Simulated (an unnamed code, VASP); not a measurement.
## CoSi in VASP and in the unnamed code

```
Co Si
1.0
     4.29792    0.00000    0.00000
     0.00000    4.29792    0.00000
     0.00000    0.00000    4.49731
Co Si
4 4
Direct
  0.14502 0.14502 0.14502
  0.35498 0.85498 0.64502
  0.64502 0.35498 0.85498
  0.85498 0.64502 0.35498
  0.84316 0.84316 0.84316
  0.65684 0.15684 0.34316
  0.34316 0.65684 0.15684
  0.15684 0.34316 0.65684
```

Change from the starting cell: strain -0.030 along x and y, +0.015 along z, atoms carried along.

Alike in both runs: task single point; functional PBE; k mesh 10 × 10 × 10; occupations gaussian, width 0.15 eV; no spin polarisation.

|  | VASP | unnamed code |
| --- | --- | --- |
| version | VASP 6.6.1 | unnamed code |
| potentials or method | VASP PAW PBE potentials, release 64 (Co, Si) | scalar-relativistic, plane waves, PAW |
| plane-wave cutoff (eV) | 520 | 420 |
| valence electrons in the cell | 52 | 84 |

|  | VASP | unnamed code | unnamed code less VASP |
| --- | --- | --- | --- |
| gap on the k mesh at the Fermi level (eV) | none | none | - |
| pressure (GPa) | 11.7 | 12.0 | +0.35 |
| traceless stress, the component that is largest in VASP (GPa) | -7.81 | -7.75 | +0.053 |
| rms of the force components (eV/Å) | 0.076 | 0.075 | -0.0014 |

Atom by atom the forces differ by 0.003 eV/Å (rms over components). A gap of «none» marks a metal or a gap that the smearing closes. VASP's potentials hold 52 valence electrons a cell and the unnamed code's 84, so a difference there can come from the potentials and not from the codes.

How long it took:

|  | VASP | unnamed code |
| --- | --- | --- |
| wall time | not given | 35 s |
| run on | 1 core | 2 threads |
| processor | virtual AMD Turin | Intel Xeon at 2.7 GHz |
| launch command | `mpirun -np 1 vasp_std > vasp.out` | `dft run input.yaml --threads 2 --pin off --max-ram 5120MiB --backend cpu --events-out ev --progress --plain --runs-dir out` |

Each run was timed once on a shared host, so it is rough. A time includes anything else that the run computed. The unnamed code was a development build.
